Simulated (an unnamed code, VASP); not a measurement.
# Two plane-wave programs on Zr2S

```xyz
6
Lattice="4.9962 0.0000 0.0000 0.0000 4.9962 0.0000 0.0000 0.0000 4.9972" Properties=species:S:1:pos:R:3 pbc="T T T"
Zr    2.4981    0.0000    0.4182
Zr    0.0000    2.4981    4.5790
Zr    2.4981    2.4981    0.0000
Zr    0.0000    0.0000    0.0000
S     2.4981    0.0000    3.5892
S     0.0000    2.4981    1.4080
```

Alike in both runs: task single point; functional PBE; k mesh 4 × 4 × 4; occupations gaussian, width 0.1 eV; no spin polarisation.

|  | VASP | unnamed code |
| --- | --- | --- |
| version | VASP 6.6.1 | unnamed code |
| potentials or method | VASP PAW PBE potentials, release 64 (Zr_sv, S), cutoff 520 eV | scalar-relativistic, plane waves, PAW |
| valence electrons in the cell | 60 | 60 |

```tsv
	VASP	unnamed code	unnamed code less VASP
gap on the k mesh at the Fermi level (eV)	none	none	-
rms of the force components (eV/Å)	10.304	10.454	+0.1499
```

Atom by atom the forces differ by 0.150 eV/Å (rms over components). A gap of «none» marks a metal or a gap that the smearing closes.

Run times:

|  | VASP | unnamed code |
| --- | --- | --- |
| wall time | not given | 5.8 s |
| run on | 1 core | 1 thread |
| processor | Intel Xeon 8259CL | Arm Neoverse V2 |
| launch command | `mpirun -np 1 vasp_std > vasp.out` | `dft run input.yaml --threads 1 --pin off --max-ram 2560MiB --backend cpu --events-out ev --progress --plain --runs-dir out` |

Each time is that of a single run on a shared host, so it is rough. A run may also have computed things that aren't shown. The unnamed code was a development build. These times show the scale of the cost.
